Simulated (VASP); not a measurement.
Runs of VASP 6.6.1 on EuS. The structure is that of space group Fm-3m (No. 225), or close to it. The cells are those of the table. 

| level | spin | cell | k mesh | cutoff (eV) | gap on the mesh (eV) | pressure (GPa) | moment (μB) |
| --- | --- | --- | --- | --- | --- | --- | --- |
| r2SCAN | collinear, ferromagnetic start | a = 4.181 Å, angles 60.0°, 2 atoms | 10 × 10 × 10 | 800 | none | -1.4 | 6.99 |
| r2SCAN | collinear, ferromagnetic start | a = 4.097 Å, angles 60.0°, 2 atoms | 10 × 10 × 10 | 800 | none | (a) | 6.98 |
| r2SCAN | collinear, ferromagnetic start | a = 4.208 Å, angles 60.0°, 2 atoms | 10 × 10 × 10 | 800 | none | -2.4 | (c) |
| r2SCAN | collinear, ferromagnetic start | a = 4.125 Å, angles 60.0°, 2 atoms | 10 × 10 × 10 | 800 | none | 0.7 | 6.99 |
| PBE | collinear, ferromagnetic start | a = 4.212 Å, angles 60.0°, 2 atoms | 6 × 6 × 6 | 600 | none | -2.8 | (b) |
| r2SCAN | off | a = 4.153 Å, angles 60.0°, 2 atoms | 10 × 10 × 10 | 800 | none | -6.6 | - |

Alike in all rows: task single point; potentials or basis VASP PAW PBE potentials, release 64 (Eu, S); smearing gaussian 0.05 eV.

Task: Fill in the values left out.

Result: (a) 2.0; (b) 6.97; (c) 7.00.

Caveats: spin-orbit coupling is left out, which moves the levels of the heavy elements; semilocal functionals describe open f shells poorly, which spoils levels, moments and volumes; the PAW data sets were made with another functional, which shifts forces and pressure a little (at least some runs); a cell with one magnetic atom can't hold antiferromagnetic order, which such compounds often take (at least some runs); the cell stands under tension (at least some runs); an odd number of electrons without spin polarisation forces a metal (at least some runs); a magnetic or distorted state may lie lower (at least some runs).

A k mesh can miss the band edges, and the runs leave out spin-orbit coupling on Eu.

A gap of «none» marks levels without a gap at the run's occupations.

Wall time of the runs with 2 atoms in the input: PBE single point, 78 s; r2SCAN single point (5 runs), 6.2 to 21 min each. They ran on one MPI rank of Intel Xeon Platinum 8488C (Sapphire Rapids) or virtual AMD Turin. Launch command: `mpirun -np 1 vasp_std > vasp.out`. This isn't a like-for-like benchmark. The hosts were shared with other jobs, which can slow a run.
